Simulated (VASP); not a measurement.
A run of VASP 6.6.1:

Contents of INCAR:

```
ALGO = Normal
EDIFF = 1E-7
ENCUT = 520
GGA = PS
ISIF = 2
ISMEAR = 0
LASPH = T
LCHARG = T
LELF = T
LREAL = Auto
LVHAR = T
LWAVE = F
NBANDS = 86
NELM = 80
PREC = Accurate
SIGMA = 0.02
```

File KPOINTS:

```
Automatic mesh
0
Gamma
  2 2 2
  0.5 0.5 0.5
```

File POSCAR:

```
ZrSi7O16
1.0
    4.9817497440      4.9817497440      0.0000000000
    4.9817497440     -4.9817497440      0.0000000000
    0.0000000000      0.0000000000     -7.3354252818
Zr Si O
1 7 16
Direct
    0.5000000000      0.0000000000      0.5000000000
    0.5000000000      0.5000000000      0.0265781009
    0.0000000000      0.5000000000      0.5000000000
    0.0000000000      0.0000000000     -0.0265781009
    0.2299066480      0.2419978365      0.2358055199
    0.2580021635      0.7299066480      0.7641944801
    0.7700933520      0.7580021635      0.2358055199
    0.7419978365      0.2700933520      0.7641944801
    0.1607430259      0.4097054113      0.3701505224
    0.1811312081      0.9272246956      0.8549738565
    0.7209128748      0.9474144663      0.3504314936
    0.6854316096      0.4323516612      0.9114189221
    0.4272246956      0.3188687919      0.1450261435
    0.4474144663      0.7790871252      0.6495685064
    0.9323516612      0.8145683904      0.0885810779
    0.9097054113      0.3392569741      0.6298494776
    0.0676483388      0.1854316096      0.0885810779
    0.0902945887      0.6607430259      0.6298494776
    0.5727753044      0.6811312081      0.1450261435
    0.5525855337      0.2209128748      0.6495685064
    0.2790871252      0.0525855337      0.3504314936
    0.3145683904      0.5676483388      0.9114189221
    0.8392569741      0.5902945887      0.3701505224
    0.8188687919      0.0727753044      0.8549738565
```

Potentials or basis: VASP PAW PBE potentials, release 64 (Zr_sv, Si, O).

Command:

```console
$ cat potpaw_PBE.64/Zr_sv/POTCAR potpaw_PBE.64/Si/POTCAR potpaw_PBE.64/O/POTCAR > POTCAR
$ mpirun -np 1 vasp_std > vasp.out
```

Hardware: 1 thread of Intel(R) Xeon(R) Platinum 8488C (Sapphire Rapids) (shared host).

Q: Estimate the wall time of this run.

A: Wall time 84 s on 1 thread of Intel(R) Xeon(R) Platinum 8488C (Sapphire Rapids) (shared host), peak memory 0.38 GiB. Counts: scf iterations 17, k points 1.
